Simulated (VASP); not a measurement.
# Si5Ge2 (I4/m) in VASP: single point with PBE

Aim: the single point of Si5Ge2 with PBE.

All numbers are computed with VASP 6.6.1; they aren't measurements. Logs are shortened: lines on timing, memory, paths and dates and some standing lists are left out, and cuts for length are marked.

## Step 1: The cell of the first run

The structure is tetragonal, space group I4/m (No. 87). Conventional cell: a = 5.957 Å, b = 5.957 Å, c = 7.426 Å, α = 90.00°, β = 90.00°, γ = 90.00°. Within 3.3 Å of Si (site symmetry m) lie 3 Si at 2.47 to 2.59 Å and 4 Ge at 2.48 to 3.24 Å. Si (site symmetry 4/m) has 4 Si at 2.59 Å within 3.4 Å. Ge (site symmetry -4) has 8 Si at 2.48 to 3.24 Å within 3.3 Å.

## Step 2: Single point, PBE

INCAR reads:

```
ALGO = Normal
EDIFF = 1E-6
ENCUT = 500
GGA = PE
GGA_COMPAT = F
ISIF = 2
ISMEAR = 0
LASPH = T
LCHARG = T
LELF = T
LREAL = F
LVHAR = T
LWAVE = F
NBANDS = 33
NELM = 120
PREC = Accurate
SIGMA = 0.2
```

KPOINTS reads:

```
k-points
0
Gamma
  4 4 4
```

POSCAR reads:

```
Si5Ge2
1.0
   -2.9784307092      2.9784307092      3.7127677108
    2.9784307092     -2.9784307092      3.7127677108
    2.9784307092      2.9784307092     -3.7127677108
Si Ge
5 2
Direct
    0.6373907569      0.2406283896      0.8780191465
    0.3626092431      0.7593716104      0.1219808535
    0.7593716104      0.6373907569      0.3967623674
    0.2406283896      0.3626092431      0.6032376326
    0.0000000000      0.0000000000      0.0000000000
    0.2500000000      0.7500000000      0.5000000000
    0.7500000000      0.2500000000      0.5000000000
```

Potentials or basis: VASP PAW PBE potentials, release 64 (Si, Ge_d).

Command:

```
$ cat potpaw_PBE.64/Si/POTCAR potpaw_PBE.64/Ge_d/POTCAR > POTCAR
$ mpirun -np 1 vasp_std > vasp.out
```

OUTCAR:

```text
EDIFF = 1E-6
   ENCUT = 500
   GGA = PE
   ISIF = 2
   ISMEAR = 0
   LASPH = T
   LREAL = F
   NELM = 120
   PREC = Accurate

 ion  position               nearest neighbor table
   1  0.637  0.241  0.878-   4 2.47   3 2.47   6 2.48   7 2.48   5 2.59
   2  0.363  0.759  0.122-   3 2.47   4 2.47   7 2.48   6 2.48   5 2.59
   3  0.759  0.637  0.397-   2 2.47   1 2.47   7 2.48   6 2.48   5 2.59
   4  0.241  0.363  0.603-   1 2.47   2 2.47   6 2.48   7 2.48   5 2.59
   5  0.000  0.000  0.000-   4 2.59   3 2.59   2 2.59   1 2.59
   6  0.250  0.750  0.500-   4 2.48   1 2.48   2 2.48   3 2.48
   7  0.750  0.250  0.500-   3 2.48   2 2.48   1 2.48   4 2.48

  LATTYP: Found a body centered tetragonal cell.
 ALAT       =     5.9568614184
 C/A-ratio  =     1.2465516486

  Lattice vectors:

 A1 = (  -2.9784307092,   2.9784307092,   3.7127677108)
 A2 = (   2.9784307092,  -2.9784307092,   3.7127677108)
 A3 = (   2.9784307092,   2.9784307092,  -3.7127677108)

Analysis of symmetry for initial positions (statically):
=====================================================================
 Subroutine PRICEL returns:
 Original cell was already a primitive cell.

 Routine SETGRP: Setting up the symmetry group for a
 body centered tetragonal supercell.

 Subroutine GETGRP returns: Found  8 space group operations
 (whereof  8 operations were pure point group operations)
 out of a pool of 16 trial point group operations.

The static configuration has the point symmetry C_4h.

Analysis of symmetry for dynamics (positions and initial velocities):
=====================================================================
 Subroutine PRICEL returns:
 Original cell was already a primitive cell.

 Routine SETGRP: Setting up the symmetry group for a
 body centered tetragonal supercell.

 Subroutine GETGRP returns: Found  8 space group operations
 (whereof  8 operations were pure point group operations)
 out of a pool of 16 trial point group operations.

The dynamic configuration has the point symmetry C_4h.

 Subroutine INISYM returns: Found  8 space group operations
 (whereof  8 operations are pure point group operations),
 and found     1 'primitive' translations

----------------------------------------------------------------------------------------

                                     Primitive cell

  volume of cell :     131.7446

  direct lattice vectors                    reciprocal lattice vectors
    -2.978430709  2.978430709  3.712767711     0.000000000  0.167873638  0.134670424
     2.978430709 -2.978430709  3.712767711     0.167873638  0.000000000  0.134670424
     2.978430709  2.978430709 -3.712767711     0.167873638  0.167873638  0.000000000

  length of vectors
     5.614868035  5.614868035  5.614868035     0.215215430  0.215215430  0.237409176

  position of ions in fractional coordinates (direct lattice)
     0.637390757  0.240628390  0.878019147
     0.362609243  0.759371610  0.121980853
     0.759371610  0.637390757  0.396762367
     0.240628390  0.362609243  0.603237633
     0.000000000  0.000000000  0.000000000
     0.250000000  0.750000000  0.500000000
     0.750000000  0.250000000  0.500000000

  ion indices of the primitive-cell ions
   primitive index   ion index
                 1           1
                 2           2
                 3           3
                 4           4
                 5           5
                 6           6
                 7           7

----------------------------------------------------------------------------------------

 KPOINTS: k-points

Automatic generation of k-mesh.
 Grid dimensions read from file:
 generate k-points for:    4    4    4

 Generating k-lattice:

  Cartesian coordinates                     Fractional coordinates (reciprocal lattice)
     0.000000000  0.041968410  0.033667606     0.250000000 -0.000000000  0.000000000
     0.041968410  0.000000000  0.033667606    -0.000000000  0.250000000  0.000000000
     0.041968410  0.041968410  0.000000000     0.000000000  0.000000000  0.250000000

  Length of vectors
     0.053803858  0.053803858  0.059352294

  Shift w.r.t. Gamma in fractional coordinates (k-lattice)
     0.000000000  0.000000000  0.000000000

 Subroutine IBZKPT returns following result:
 ===========================================

 Found     14 irreducible k-points:

 Following reciprocal coordinates:
            Coordinates               Weight
  0.000000  0.000000  0.000000      1.000000
  0.250000  0.000000  0.000000      8.000000
  0.500000  0.000000  0.000000      4.000000
  0.250000  0.250000  0.000000      8.000000
  0.500000  0.250000 -0.000000      8.000000
 -0.250000  0.500000  0.000000      8.000000
 -0.250000  0.250000  0.000000      4.000000
  0.500000  0.500000  0.000000      2.000000
  0.250000  0.250000  0.250000      2.000000
 -0.250000  0.250000  0.250000      4.000000
  0.500000  0.500000  0.250000      4.000000
 -0.250000  0.500000  0.250000      8.000000
 -0.250000 -0.250000  0.250000      2.000000
  0.500000  0.500000  0.500000      1.000000
   k-points           NKPTS =     14   k-points in BZ     NKDIM =     14   number of bands    NBANDS=     33
   number of dos      NEDOS =    301   number of ions     NIONS =      7
   total plane-waves  NPLWV =  74088
   dimension x,y,z NGX =    42 NGY =   42 NGZ =   42
   dimension x,y,z NGXF=    84 NGYF=   84 NGZF=   84
   ions per type =               5   2
   NGX,Y,Z   is equivalent  to a cutoff of  12.44, 12.44, 12.44 a.u.
   NGXF,Y,Z  is equivalent  to a cutoff of  24.87, 24.87, 24.87 a.u.
 SYSTEM =  unknown system
   PREC   = accura    normal or accurate (medium, high low for compatibility)
   ISTART =      0    job   : 0-new  1-cont  2-samecut
   ICHARG =      2    charge: 1-file 2-atom 10-const
   ISPIN  =      1    spin polarized calculation?
   LNONCOLLINEAR =      F non collinear calculations
   LSORBIT =      F    spin-orbit coupling
   LASPH  =      T    aspherical Exc in radial PAW
   ENCUT  =  500.0 eV  36.75 Ry    6.06 a.u.  10.24 10.24 10.24*2*pi/ulx,y,z
   NELM   =    120;   NELMIN=  2; NELMDL= -5     # of ELM steps
   EDIFF  = 0.1E-05   stopping-criterion for ELM
   LREAL  =      F    real-space projection
   EDIFFG = 0.1E-04   stopping-criterion for IOM
   NSW    =      0    number of steps for IOM
   IBRION =     -1    ionic relax: 0-MD 1-quasi-New 2-CG
   NFREE  =      0    steps in history (QN), initial steepest desc. (CG)
   ISIF   =      2    stress and relaxation
   ISYM   =      2    0-nonsym 1-usesym 2-fastsym
   POTIM  = 0.5000    time-step for ionic-motion
   TEBEG  =    0.0;   TEEND  =   0.0 temperature during run
   PSTRESS=    0.0 pullay stress
   NELECT =      48.0000    total number of electrons
   NUPDOWN=      -1.0000    fix difference up-down
   EMIN   =  10.00;   EMAX   =-10.00  energy-range for DOS
   EFERMI =   0.00;   METHOD = LEGACY
   ISMEAR =     0;   SIGMA  =   0.20  broadening in eV -4-tet -1-fermi 0-gaus
   EFERMI_NEDOS =   21; number of points for ismear=-14 and -15
   IALGO  =     38    algorithm
   IMIX   =      4    mixing-type and parameters
     AMIX     =   0.40;   BMIX     =  1.00
     AMIX_MAG =   1.60;   BMIX_MAG =  1.00
  volume/ion in A,a.u.               =      18.82       127.01
  Fermi-wavevector in a.u.,A,eV,Ry     =   1.169260  2.209580 18.601454  1.367168
  Thomas-Fermi vector in A             =   2.305735
   LORBIT       =      0    0 simple, 1 ext, 2 COOP (PROOUT), +10 PAW based schemes
   GGA     = PE    functional components
   LHFCALC =     F    Hartree Fock is set to
   AEXX    =    0.0000 exact exchange contribution
   IVDW    =     0    specifies the selected vdW correction
   LEPSILON=     F    determine dielectric tensor
   LRPA    =     F    only Hartree local field effects (RPA)
 non-spin polarized calculation
 Gauss-broadening in eV      SIGMA  =   0.20
  energy-cutoff  :      500.00
  volume of cell :      131.74
 maximum number of plane-waves:      3381
 NGX is ok and might be reduce to    42
   NGX = 21   NGY = 21   NGZ = 21

 number of electron      47.9999978 magnetization

 Free energy of the ion-electron system (eV)
  ---------------------------------------------------
  ext. energy  EPLUGINS =         0.00000000
  ---------------------------------------------------
  free energy    TOTEN  =       -33.10908532 eV

  energy without entropy =      -33.05134543  energy(sigma->0) =      -33.08021537

 E-fermi :   6.6821     XC(G=0): -10.2494

 val. band max:        6.6636639733   @ k =   0.5000   0.2500  -0.0000
 cond. band min:       6.7718807056   @ k =  -0.2500  -0.2500   0.2500
 fundamental gap:      0.1082167324
 Fermi energy:         6.6821329158

 k-point     1 :       0.0000    0.0000    0.0000
  band No.  band energies     occupation
      1     -17.8279      2.00000
      2     -17.8233      2.00000
      3     -17.8219      2.00000
      4     -17.8219      2.00000
      5     -17.8158      2.00000
      6     -17.8154      2.00000
[... 25 lines left out ...]
     32      13.1973      0.00000
     33      13.2041      0.00000

 k-point     2 :       0.2500    0.0000    0.0000
  band No.  band energies     occupation
      1     -17.8271      2.00000
      2     -17.8238      2.00000
      3     -17.8207      2.00000
      4     -17.8207      2.00000
      5     -17.8158      2.00000
      6     -17.8155      2.00000
[... 25 lines left out ...]
     32      12.0683      0.00000
     33      12.0937      0.00000
[... 394 lines left out ...]
     32      11.0183      0.00000
     33      11.8457      0.00000

 k-point    14 :       0.5000    0.5000    0.5000
  band No.  band energies     occupation
      1     -17.8269      2.00000
      2     -17.8240      2.00000
      3     -17.8200      2.00000
      4     -17.8200      2.00000
      5     -17.8160      2.00000
      6     -17.8152      2.00000
[... 25 lines left out ...]
     32      11.2111      0.00000
     33      11.2140      0.00000

------------------------ aborting loop because EDIFF is reached ----------------------------------------

  FORCE on cell =-STRESS in cart. coord.  units (eV):
  Direction    XX          YY          ZZ          XY          YZ          ZX
  --------------------------------------------------------------------------------------
  -------------------------------------------------------------------------------------
  Total       -0.0785204     -0.0785204     -0.0790252     -0.0000000      0.0000000      0.0000000
  in kB       -0.9549047     -0.9549047     -0.9610438     -0.0000005      0.0000000      0.0000000
  external PRESSURE =      -0.9569511 kB  Pullay stress =       0.0000000 kB

 VOLUME and BASIS-vectors are now :
 -----------------------------------------------------------------------------
  energy-cutoff  :      500.00
  volume of cell :      131.74
      direct lattice vectors                 reciprocal lattice vectors
    -2.978430709  2.978430709  3.712767711     0.000000000  0.167873638  0.134670424
     2.978430709 -2.978430709  3.712767711     0.167873638  0.000000000  0.134670424
     2.978430709  2.978430709 -3.712767711     0.167873638  0.167873638  0.000000000

 POSITION                                       TOTAL-FORCE (eV/Angst)
 -----------------------------------------------------------------------------------
      1.43339      3.79685     -0.00000         0.004102     -0.000286     -0.000000
      1.54504     -0.81842      3.71277        -0.004102      0.000286      0.000000
      0.81842      1.54504      3.71277        -0.000286     -0.004102     -0.000000
      2.16001      1.43339      0.00000         0.000286      0.004102      0.000000
      0.00000      0.00000      0.00000        -0.000000      0.000000     -0.000000
      2.97843     -0.00000      1.85638        -0.000000     -0.000000      0.000000
     -0.00000      2.97843      1.85638        -0.000000     -0.000000      0.000000
 -----------------------------------------------------------------------------------
    total drift:                               -0.000000     -0.000000      0.000000

  FREE ENERGIE OF THE ION-ELECTRON SYSTEM (eV)
  ---------------------------------------------------
  free  energy   TOTEN  =       -33.1090853236 eV

  energy  without entropy=      -33.0513454258  energy(sigma->0) =      -33.08021537
```

It took 80 s on 1 thread of Intel Xeon Platinum 8259CL at 2.50GHz (Skylake/Cascade Lake), shared host; peak memory 0.26 GiB.

Results:

```yaml
Free_energy: -33.1091 eV
Pressure: -0.1 GPa
Largest_force: 0.004 eV/Å
Band_gap_on_the_k_mesh: zero (band 24 reaches 7.12 eV, above the bottom of band 25 at 5.26 eV)
```

Forces on the atoms (eV/Å):
```
Si   0.004  0.000  0.000
Si  -0.004  0.000  0.000
Si   0.000 -0.004  0.000
Si   0.000  0.004  0.000
Si   0.000  0.000  0.000
Ge   0.000  0.000  0.000
Ge   0.000  0.000  0.000
```

Caveat: the k points lie up to 0.37 Å⁻¹ apart.
